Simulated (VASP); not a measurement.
Write the native input for VASP 6.6.1 that does the following.

- Task: single point
- Functional: PBE
- Potentials or basis: VASP PAW PBE potentials, release 64 (C)
- Cutoff: 520 eV
- k mesh: 2 × 2 × 1
- Occupations: fermi-dirac, width 0.02 eV
- Spin: no spin polarisation
- Dipole correction: no
- Further INCAR settings: LREAL = Auto; ALGO = Normal; EDIFF = 1e-06; NBANDS = 51

The structure of C lies in POSCAR:

```
C
1.0
    7.3980000000      0.0000000000      0.0000000000
   -3.6990000000      6.4068560000      0.0000000000
    0.0000000000      0.0000000000     13.0000000000
C
18
Direct
   -0.0063054045     -0.0102858563      0.0709846154
    0.2163859809      0.0985194610      0.0683615385
   -0.0094926930      0.3035342140      0.0806461538
    0.2133212986      0.4219386232      0.0770000000
   -0.0017822307      0.6378791719      0.0765769231
    0.2231142249      0.7556904666      0.0749307692
    0.3099930547     -0.0274861804      0.0625384615
    0.5443740682      0.0838008533      0.0722846154
    0.3306251188      0.3131020894      0.0793000000
    0.5477151639      0.4190042667      0.0667000000
    0.3267728405      0.6478684709      0.0686461538
    0.5514876186      0.7566113551      0.0631923077
    0.6596414582     -0.0278919957      0.0836461538
    0.8868514807      0.0914645186      0.0828076923
    0.6572952073      0.2981805741      0.0746769231
    0.8863328891      0.4195973813      0.0824846154
    0.6619378142      0.6424211813      0.0627538462
    0.8878361809      0.7590462467      0.0643076923
```

These files were run (other wordings do the same):

INCAR

```
SYSTEM = C
PREC     = Accurate       ! precision mode
ENCUT    = 520            ! plane-wave cutoff, eV
EDIFF    = 1E-6           ! SCF threshold, eV
ISMEAR   = -1             ! smearing method
SIGMA    = 0.02           ! smearing width, eV
LREAL    = Auto         
LASPH    = .True.         ! aspherical terms in the spheres
NELM     = 100            ! most SCF steps
ALGO     = Normal         ! electronic algorithm
ISIF     = 2              ! what is computed and relaxed
LWAVE    = .False.        ! write WAVECAR
LCHARG   = .False.        ! write CHGCAR
GGA      = PE             ! functional
NBANDS   = 51             ! bands
```

KPOINTS

```
Automatic mesh
0
Gamma
  2 2 1
  0 0 0
```

Potentials or basis: VASP PAW PBE potentials, release 64 (C).

Run with:

```console
$ cat potpaw_PBE.64/C/POTCAR > POTCAR
$ mpirun -np 1 vasp_std > vasp.out
```

It gave:

The largest force is 4.828 eV/Å.

Caveat: the k points lie up to 0.49 Å⁻¹ apart; the atoms stand as in a frame of molecular dynamics.

It took 3.6 min on 1 thread of Intel(R) Xeon(R) Platinum 8488C (Sapphire Rapids) (shared host), peak memory 0.59 GiB.
